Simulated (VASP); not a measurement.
Input of a VASP 6.6.1 run:

The input INCAR:

```
SYSTEM = CdIn2O4
PREC = Accurate ; ENCUT = 600
EDIFF = 1E-6 ; ISMEAR = -1
SIGMA = 0.02 ; LREAL = .False.
LASPH = .True. ; NELM = 120
ALGO = Normal ; ISIF = 2
LWAVE = .False. ; LCHARG = .False.
GGA = PE ; NBANDS = 75
GGA_COMPAT = .False.
```

File KPOINTS:

```
Automatic mesh
0
Gamma
  6 6 6
  0 0 0
```

File POSCAR:

```
CdIn2O4
1.0
    0.0000000000      4.6003628490      4.6003628490
    4.6003628490      0.0000000000      4.6003628490
    4.6003628490      4.6003628490      0.0000000000
Cd In O
2 4 8
Direct
    0.0000000000      0.0000000000      0.0000000000
    0.2500000000      0.2500000000      0.2500000000
    0.6250000000      0.6250000000      0.6250000000
    0.1250000000      0.6250000000      0.6250000000
    0.6250000000      0.6250000000      0.1250000000
    0.6250000000      0.1250000000      0.6250000000
    0.8618762711      0.8618762711      0.8618762711
    0.8356288134      0.3881237289      0.3881237289
    0.8618762711      0.8618762711      0.4143711866
    0.3881237289      0.8356288134      0.3881237289
    0.4143711866      0.8618762711      0.8618762711
    0.3881237289      0.3881237289      0.3881237289
    0.8618762711      0.4143711866      0.8618762711
    0.3881237289      0.3881237289      0.8356288134
```

Potentials or basis: VASP PAW PBE potentials, release 64 (Cd, In_d, O).

Launch:

```bash
$ cat potpaw_PBE.64/Cd/POTCAR potpaw_PBE.64/In_d/POTCAR potpaw_PBE.64/O/POTCAR > POTCAR
$ mpirun -np 1 vasp_std > vasp.out
```

Q: Predict the largest force.

A: 0.159 eV/Å.

Q: Predict the band gap on the k mesh.

A: 1.06 eV (least direct gap 1.12 eV).

Q: Predict the pressure.

A: 6.0 GPa.

Forces in eV/Å, atoms in the order of the input:
```
Cd   0.000  0.000  0.000
Cd   0.000  0.000  0.000
In   0.000  0.000  0.000
In   0.000  0.000  0.000
In   0.000  0.000  0.000
In   0.000  0.000  0.000
O    0.092  0.092  0.092
O   -0.092  0.092  0.092
O   -0.092 -0.092  0.092
O    0.092 -0.092  0.092
O    0.092 -0.092 -0.092
O   -0.092 -0.092 -0.092
O   -0.092  0.092 -0.092
O    0.092  0.092 -0.092
```

Caveat: the cell stands under pressure; spin-orbit coupling is left out, which moves the levels of the heavy elements. A k mesh can miss the band edges.

Timing: the PBE single point behind this (14 atoms in its input) needed 11 min of wall time on one MPI rank of virtual AMD Turin. The host was shared with other jobs, which can slow a run.
